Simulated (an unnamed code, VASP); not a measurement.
## One calculation of Li2S, two programs

```
CELL_PARAMETERS angstrom
0.00000 2.78643 2.78643
2.78643 0.00000 2.78643
2.78643 2.78643 0.00000
ATOMIC_POSITIONS crystal
S 0.00000 0.00000 0.00000
Li 0.75000 0.75000 0.75000
Li 0.25000 0.25000 0.25000
```

Alike in both runs: task single point; functional LDA; k mesh 7 × 7 × 7; occupations fermi-dirac, width 0.05 eV; no spin polarisation.

```csv
,VASP,unnamed code
version,VASP 6.6.1,unnamed code
potentials or method,"VASP PAW LDA potentials, release 64 (S, Li_sv)",unnamed-code PAW
plane-wave cutoff (eV),750,420
valence electrons in the cell,12,12
```

VASP gave:

| Quantity | Value |
| --- | --- |
| gap on the k mesh at the Fermi level (eV) | 3.28 |
| least direct gap on the mesh (eV) | 4.41 |
| pressure (GPa) | -0.2 |

Problem. Which values does the unnamed code return?

Solution. gap on the k mesh at the Fermi level (eV): 3.28; least direct gap on the mesh (eV): 4.40; pressure (GPa): -0.1.

LDA's correlation is that of Perdew and Zunger in VASP and of Perdew and Wang (1992) in the unnamed code.

Noted on the unnamed code's run: odd divisions of the mesh miss points on the zone boundary, where band edges often lie, so the gap on the mesh can be too wide.

Run times:

- unnamed code: 0.77 s of wall time on 1 thread of an Intel Xeon at 2.3 GHz, started by `dft run input.yaml --threads 1 --pin off --max-ram 3584MiB --backend cpu --events-out ev --progress --plain --runs-dir out`.

Each run was timed once on a shared host, so it is rough. A run may also have computed things that aren't shown. The unnamed code was a development build. These times show the scale of the cost.
